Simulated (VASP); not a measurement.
Crystal: CuO.

```xyz
4
Lattice="2.8795 0.0000 0.0000 0.0391 2.8793 0.0000 0.0175 0.0172 5.1763" Properties=species:S:1:pos:R:3 pbc="T T T"
Cu    0.0195    1.4396    0.0000
Cu    1.4485    0.0086    2.5882
O     2.8881    0.0177    3.8817
O     0.0479    2.8788    1.2947
```

Base run:

* Program: VASP 6.6.1
* Functional: PBEsol
* Potentials or basis: VASP PAW PBE potentials, release 64 (Cu_sv_GW, O_h)
* Cutoff: 1340 eV
* k mesh: 9 × 9 × 5
* Occupations: fermi-dirac, width 0.05 eV
* Spin: no spin polarisation

Its results: band gap on the k mesh zero (bands 25 and 26 overlap by 0.95 eV); pressure -2.2 GPa; largest force 0.013 eV/Å.

Q: The run is repeated on the same cell with these changes: k mesh from 9 × 9 × 5 to 8 × 8 × 6. What comes out?

A: Band gap on the k mesh zero (bands 25 and 26 overlap by 1.14 eV); pressure -1.8 GPa; largest force 0.015 eV/Å.

Caveats: the PAW data sets were made with another functional, which shifts forces and pressure a little; semilocal functionals often make such compounds metallic where correlation or magnetic order opens a gap, which also shifts bond lengths.

Of two timed runs behind this (PBEsol single point; inputs of 4 atoms), the shorter took 12 min of wall time and the longer 16 min, on one MPI rank of AMD EPYC 9R45 (Zen 5). Launch command: `mpirun -np 1 vasp_std > vasp.out`. The hosts were shared, so the times are rough.
